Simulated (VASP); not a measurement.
# Mg4Si in VASP: further runs

Mg4Si is run at these levels: PBE; tasks: relaxation of the atoms.

Program: VASP 6.6.1. These are calculated values, not measurements. Logs are shortened: lines on timing, memory, paths and dates and some standing lists are left out, and cuts for length are marked.

## Step 1: The cell of the first run

The cell holds a slab with vacuum, 5 atoms: a = 3.210 Å, b = 3.210 Å, c = 23.215 Å, α = 90.00°, β = 90.00°, γ = 120.00°.

## Step 2: Relaxation of the atoms, PBE

Input file INCAR:

```
PREC     = Accurate       # precision mode
ENCUT    = 520            # plane-wave cutoff, eV
EDIFF    = 1E-7           # SCF threshold, eV
ISMEAR   = 0              # smearing method
SIGMA    = 0.1            # smearing width, eV
LREAL    = F              # projectors in reciprocal space
LASPH    = T              # aspherical terms in the spheres
NELM     = 80             # most SCF steps
ALGO     = Normal         # electronic algorithm
ISIF     = 2              # what is computed and relaxed
LWAVE    = F              # write WAVECAR
LCHARG   = F              # write CHGCAR
LDIPOL   = T            
IDIPOL   = 3            
DIPOL    = 0.5 0.5 0.387
GGA      = PE             # functional
IBRION   = 2              # ionic algorithm
NSW      = 36             # ionic steps
EDIFFG   = -0.025         # ionic threshold
```

Input file KPOINTS:

```
Automatic mesh
0
Gamma
  9 9 1
```

Input file POSCAR:

```
Mg4Si
1.0
    3.2100692859      0.0000000000      0.0000000000
   -1.6050346429      2.7800015495      0.0000000000
    0.0000000000      0.0000000000     23.2147784313
Mg Si
4 1
Selective dynamics
Direct
    0.6666666667      0.3333333333      0.1723040352  F F F
    0.3333333333      0.6666666667      0.2829644272  F F F
    0.6666666667      0.3333333333      0.3920793237  F F F
    0.3333333333      0.6666666667      0.5046258988  F F F
    0.6666666667      1.3333333333      0.5828770621  F F T
```

Potentials or basis: VASP PAW PBE potentials, release 64 (Mg, Si).

The run is started by

```console
cat potpaw_PBE.64/Mg/POTCAR potpaw_PBE.64/Si/POTCAR > POTCAR
mpirun -np 1 vasp_std > vasp.out
```

OUTCAR:

```text
PREC = Accurate
   ENCUT = 520
   EDIFF = 1E-7
   ISMEAR = 0
   LREAL = F
   LASPH = T
   NELM = 80
   ISIF = 2
   GGA = PE
   IBRION = 2
   NSW = 36
   EDIFFG = -0.025

 ion  position               nearest neighbor table
   1  0.667  0.333  0.172-   2 3.17   2 3.17   2 3.17
   2  0.333  0.667  0.283-   3 3.14   3 3.14   3 3.14   1 3.17   1 3.17   1 3.17
   3  0.667  0.333  0.392-   2 3.14   2 3.14   2 3.14   4 3.20   4 3.20   4 3.20
   4  0.333  0.667  0.505-   5 2.60   5 2.60   5 2.60   3 3.20   3 3.20   3 3.20
   5  0.667  0.333  0.583-   4 2.60   4 2.60   4 2.60

  LATTYP: Found a hexagonal cell.
 ALAT       =     3.2100692859
 C/A-ratio  =     7.2318621075

  Lattice vectors:

 A1 = (   3.2100692859,   0.0000000000,   0.0000000000)
 A2 = (  -1.6050346429,   2.7800015495,   0.0000000000)
 A3 = (   0.0000000000,   0.0000000000,  23.2147784313)

Analysis of symmetry for initial positions (statically):
=====================================================================
 Subroutine PRICEL returns:
 Original cell was already a primitive cell.

 Routine SETGRP: Setting up the symmetry group for a
 hexagonal supercell.

 Subroutine GETGRP returns: Found  6 space group operations
 (whereof  6 operations were pure point group operations)
 out of a pool of 24 trial point group operations.

The static configuration has the point symmetry C_3v.

Analysis of symmetry for dynamics (positions and initial velocities):
=====================================================================
 Subroutine PRICEL returns:
 Original cell was already a primitive cell.

 Routine SETGRP: Setting up the symmetry group for a
 hexagonal supercell.

 Subroutine GETGRP returns: Found  6 space group operations
 (whereof  6 operations were pure point group operations)
 out of a pool of 24 trial point group operations.

The dynamic configuration has the point symmetry C_3v.

Analysis of constrained symmetry for selective dynamics:
=====================================================================
 Subroutine PRICEL returns:
 Original cell was already a primitive cell.

 Routine SETGRP: Setting up the symmetry group for a
 hexagonal supercell.

 Subroutine GETGRP returns: Found  6 space group operations
 (whereof  6 operations were pure point group operations)
 out of a pool of 24 trial point group operations.

The constrained configuration has the point symmetry C_3v.

 Subroutine INISYM returns: Found  6 space group operations
 (whereof  6 operations are pure point group operations),
 and found     1 'primitive' translations

----------------------------------------------------------------------------------------

                                     Primitive cell

  volume of cell :     207.1686

  direct lattice vectors                    reciprocal lattice vectors
     3.210069286  0.000000000  0.000000000     0.311519756  0.179856015  0.000000000
    -1.605034643  2.780001550  0.000000000     0.000000000  0.359712030  0.000000000
     0.000000000  0.000000000 23.214778431     0.000000000  0.000000000  0.043076009

  length of vectors
     3.210069286  3.210069286 23.214778431     0.359712030  0.359712030  0.043076009

  position of ions in fractional coordinates (direct lattice)
     0.666666667  0.333333333  0.172304035
     0.333333333  0.666666667  0.282964427
     0.666666667  0.333333333  0.392079324
     0.333333333  0.666666667  0.504625899
     0.666666667  0.333333333  0.582877062

  ion indices of the primitive-cell ions
   primitive index   ion index
                 1           1
                 2           2
                 3           3
                 4           4
                 5           5

----------------------------------------------------------------------------------------

 KPOINTS: Automatic mesh

Automatic generation of k-mesh.
 Grid dimensions read from file:
 generate k-points for:    9    9    1

 Generating k-lattice:
[... 31 lines left out ...]
   k-points           NKPTS =     12   k-points in BZ     NKDIM =     12   number of bands    NBANDS=     10
   number of dos      NEDOS =    301   number of ions     NIONS =      5
   total plane-waves  NPLWV = 103680
   dimension x,y,z NGX =    24 NGY =   24 NGZ =  180
   dimension x,y,z NGXF=    48 NGYF=   48 NGZF=  360
   ions per type =               4   1
   NGX,Y,Z   is equivalent  to a cutoff of  12.43, 12.43, 12.89 a.u.
   NGXF,Y,Z  is equivalent  to a cutoff of  24.86, 24.86, 25.78 a.u.
 SYSTEM =  unknown system
   PREC   = accura    normal or accurate (medium, high low for compatibility)
   ISTART =      0    job   : 0-new  1-cont  2-samecut
   ICHARG =      2    charge: 1-file 2-atom 10-const
   ISPIN  =      1    spin polarized calculation?
   LNONCOLLINEAR =      F non collinear calculations
   LSORBIT =      F    spin-orbit coupling
   LASPH  =      T    aspherical Exc in radial PAW
   ENCUT  =  520.0 eV  38.22 Ry    6.18 a.u.   5.97  5.97 43.16*2*pi/ulx,y,z
   NELM   =     80;   NELMIN=  2; NELMDL= -5     # of ELM steps
   EDIFF  = 0.1E-06   stopping-criterion for ELM
   LREAL  =      F    real-space projection
   EDIFFG = -.3E-01   stopping-criterion for IOM
   NSW    =     36    number of steps for IOM
   IBRION =      2    ionic relax: 0-MD 1-quasi-New 2-CG
   NFREE  =      1    steps in history (QN), initial steepest desc. (CG)
   ISIF   =      2    stress and relaxation
   ISYM   =      2    0-nonsym 1-usesym 2-fastsym
   POTIM  = 0.5000    time-step for ionic-motion
   TEBEG  =    0.0;   TEEND  =   0.0 temperature during run
   PSTRESS=    0.0 pullay stress
   NELECT =      12.0000    total number of electrons
   NUPDOWN=      -1.0000    fix difference up-down
   EMIN   =  10.00;   EMAX   =-10.00  energy-range for DOS
   EFERMI =   0.00;   METHOD = LEGACY
   ISMEAR =     0;   SIGMA  =   0.10  broadening in eV -4-tet -1-fermi 0-gaus
   EFERMI_NEDOS =   21; number of points for ismear=-14 and -15
   IALGO  =     38    algorithm
   IMIX   =      4    mixing-type and parameters
     AMIX     =   0.40;   BMIX     =  1.00
     AMIX_MAG =   1.60;   BMIX_MAG =  1.00
  volume/ion in A,a.u.               =      41.43       279.61
  Fermi-wavevector in a.u.,A,eV,Ry     =   0.633423  1.196996  5.458996  0.401225
  Thomas-Fermi vector in A             =   1.697074
   LORBIT       =      0    0 simple, 1 ext, 2 COOP (PROOUT), +10 PAW based schemes
   GGA     = PE    functional components
   LHFCALC =     F    Hartree Fock is set to
   AEXX    =    0.0000 exact exchange contribution
   IVDW    =     0    specifies the selected vdW correction
   LEPSILON=     F    determine dielectric tensor
   LRPA    =     F    only Hartree local field effects (RPA)
 conjugate gradient relaxation of ions
 non-spin polarized calculation
 Gauss-broadening in eV      SIGMA  =   0.10
  energy-cutoff  :      520.00
  volume of cell :      207.17
 maximum number of plane-waves:      5628
 NGX is ok and might be reduce to    24

--------------------------------------- Ionic step        1  -------------------------------------------

 number of electron      12.0000000 magnetization

 Free energy of the ion-electron system (eV)
  ---------------------------------------------------
  ext. energy  EPLUGINS =         0.00000000
  ---------------------------------------------------
  free energy    TOTEN  =        -9.77912240 eV

  energy without entropy =       -9.75437301  energy(sigma->0) =       -9.76674771

------------------------ aborting loop because EDIFF is reached ----------------------------------------

  FORCE on cell =-STRESS in cart. coord.  units (eV):
  Direction    XX          YY          ZZ          XY          YZ          ZX
  --------------------------------------------------------------------------------------
  -------------------------------------------------------------------------------------
  Total       -1.0522367     -1.0522367      2.8722766     -0.0000000     -0.0000000      0.0000000
  in kB       -8.1376695     -8.1376695     22.2132888     -0.0000000     -0.0000000      0.0000000
  external PRESSURE =       1.9793166 kB  Pullay stress =       0.0000000 kB
[... 59 lines left out ...]
  FREE ENERGIE OF THE ION-ELECTRON SYSTEM (eV)
  ---------------------------------------------------
  free  energy   TOTEN  =        -9.8513490387 eV

  energy  without entropy=       -9.8268816635  energy(sigma->0) =       -9.83911535

 dipolmoment           0.000000      0.000000     -0.026648 electrons x Angstroem

--------------------------------------- Ionic step        3  -------------------------------------------

 number of electron      12.0000000 magnetization

------------------------ aborting loop because EDIFF is reached ----------------------------------------
[... 73 lines left out ...]
--------------------------------------- Ionic step        5  -------------------------------------------

 number of electron      12.0000000 magnetization

 dipolmoment           0.000000      0.000000      0.059775 electrons x Angstroem

 Free energy of the ion-electron system (eV)
  ---------------------------------------------------
  ext. energy  EPLUGINS =         0.00000000
  ---------------------------------------------------
  free energy    TOTEN  =        -9.98656707 eV

  energy without entropy =       -9.97874020  energy(sigma->0) =       -9.98265364

 E-fermi :  -0.2406     XC(G=0):  -5.3790

 val. band max:       -0.2483432887   @ k =   0.3333   0.3333   0.0000
 cond. band min:      -0.1150595085   @ k =   0.2222   0.1111   0.0000
 fundamental gap:      0.1332837802
 Fermi energy:        -0.2406166436

 k-point     1 :       0.0000    0.0000    0.0000
  band No.  band energies     occupation
      1      -9.6805      2.00000
      2      -6.7676      2.00000
      3      -5.8830      2.00000
      4      -4.6205      2.00000
      5      -3.0832      2.00000
      6      -1.5450      2.00000
      7       0.6700      0.00000
      8       2.5259      0.00000
      9       3.5442      0.00000
     10       4.7324      0.00000
[... 131 lines left out ...]
 k-point    12 :       0.3333    0.3333    0.0000
  band No.  band energies     occupation
      1      -5.3889      2.00000
      2      -2.4924      2.00000
      3      -2.3105      2.00000
      4      -0.6034      2.00000
      5      -0.5163      1.99990
      6      -0.5044      1.99981
      7      -0.2483      1.08701
      8       0.1664      0.00000
      9       0.3503      0.00000
     10       1.4701      0.00000

------------------------ aborting loop because EDIFF is reached ----------------------------------------

 vacuum level on the upper side and lower side of the slab       (xc-potential included)         0.423        -0.798

  FORCE on cell =-STRESS in cart. coord.  units (eV):
  Direction    XX          YY          ZZ          XY          YZ          ZX
  --------------------------------------------------------------------------------------
  -------------------------------------------------------------------------------------
  Total       -2.6319945     -2.6319945      0.0249753     -0.0000000      0.0000000      0.0000000
  in kB      -20.3550221    -20.3550221      0.1931511     -0.0000000      0.0000000      0.0000000
  external PRESSURE =     -13.5056311 kB  Pullay stress =       0.0000000 kB
[... 20 lines left out ...]
  FREE ENERGIE OF THE ION-ELECTRON SYSTEM (eV)
  ---------------------------------------------------
  free  energy   TOTEN  =        -9.9865670749 eV

  energy  without entropy=       -9.9787402036  energy(sigma->0) =       -9.98265364

 reached required accuracy - stopping structural energy minimisation

 vacuum level on the upper side and lower side of the slab         4.505         3.255
```

Wall time 2.8 min (1 thread of Intel Xeon 8481C, shared host); peak memory 0.32 GiB.

Results:

* Free energy: -9.9866 eV
* Energy gained by relaxing: 41.5 meV/atom
* Ionic steps: 5
* Band gap on the k mesh: zero (bands 6 and 7 overlap by 0.21 eV)

Step by step:
```csv
step,energy change (eV),largest force on free atoms (eV/Å),pressure (GPa)
1,0.0000,1.2963,0.20
2,-0.0722,1.0192,-0.15
3,-0.1941,0.3023,-1.03
4,-0.2073,0.0346,-1.32
5,-0.2074,0.0002,-1.35
```

Final structure:
```
CELL_PARAMETERS angstrom
3.21007 0.00000 0.00000
-1.60503 2.78000 0.00000
0.00000 0.00000 23.21478
ATOMIC_POSITIONS crystal
Mg 0.66667 0.33333 0.17230
Mg 0.33333 0.66667 0.28296
Mg 0.66667 0.33333 0.39208
Mg 0.33333 0.66667 0.50463
Si 0.66667 0.33333 0.59752
```

## Step 3: Relaxation of the atoms, PBE

Input file INCAR:

```
SYSTEM = Mg4Si
PREC     = Accurate       ! precision mode
ENCUT    = 520            ! plane-wave cutoff, eV
EDIFF    = 1E-6           ! SCF threshold, eV
ISMEAR   = 0              ! smearing method
SIGMA    = 0.1            ! smearing width, eV
LREAL    = .FALSE.        ! projectors in reciprocal space
LASPH    = .TRUE.         ! aspherical terms in the spheres
NELM     = 80             ! most SCF steps
ALGO     = Normal         ! electronic algorithm
ISIF     = 2              ! what is computed and relaxed
LWAVE    = .FALSE.        ! write WAVECAR
LCHARG   = .FALSE.        ! write CHGCAR
LDIPOL   = .TRUE.       
IDIPOL   = 3            
DIPOL    = 0.5 0.5 0.387
GGA      = PE             ! functional
IBRION   = 2              ! ionic algorithm
NSW      = 36             ! ionic steps
EDIFFG   = -0.025         ! ionic threshold
```

Input file KPOINTS:

```
Automatic mesh
0
G
  9 9 1
  0 0 0
```

POSCAR, as its differences from that of step 2:

```diff
@@ -13,2 +13,2 @@
     0.3333333333      0.6666666667      0.5046258988  F F F
-    0.6666666667      1.3333333333      0.5828770621  F F T
+    1.0000000000      1.0000000000      0.5828770621  F F T
```

Potentials or basis: VASP PAW PBE potentials, release 64 (Mg, Si).

The run is started by

```console
cat potpaw_PBE.64/Mg/POTCAR potpaw_PBE.64/Si/POTCAR > POTCAR
mpirun -np 1 vasp_std > vasp.out
```

Wall time 2.7 min (1 thread of Intel Xeon 8481C, shared host); peak memory 0.32 GiB.

The run converged. Its results:

| Property | Result |
| --- | --- |
| Free energy | -9.9385 eV |
| Energy gained by relaxing | 42.7 meV/atom |
| Ionic steps | 5 |
| Band gap on the k mesh | zero (bands 6 and 7 overlap by 0.18 eV) |

The path:
```csv
step,energy change (eV),largest force on free atoms (eV/Å),pressure (GPa)
1,0.0000,1.3032,0.24
2,-0.0730,1.0256,-0.11
3,-0.1977,0.3207,-0.98
4,-0.2131,0.0417,-1.29
5,-0.2133,0.0014,-1.34
```

Final structure:
```
Mg Si
1.0
     3.21007    0.00000    0.00000
    -1.60503    2.78000    0.00000
     0.00000    0.00000   23.21478
Mg Si
4 1
Cartesian
  1.6050 0.9267 4.0000
  0.0000 1.8533 6.5690
  1.6050 0.9267 9.1020
  0.0000 1.8533 11.7148
  0.0000 0.0000 13.8820
```

Levels at points of the mesh, in eV from the Fermi level:
```csv
k point,band 4,band 5,band 6,band 7,band 8,band 9
"(0.00, 0.00, 0.00)",-4.39,-2.86,-1.32,0.89,2.75,3.76
```

The gap in the log of VASP goes by the Fermi energy; the results here count the filled bands.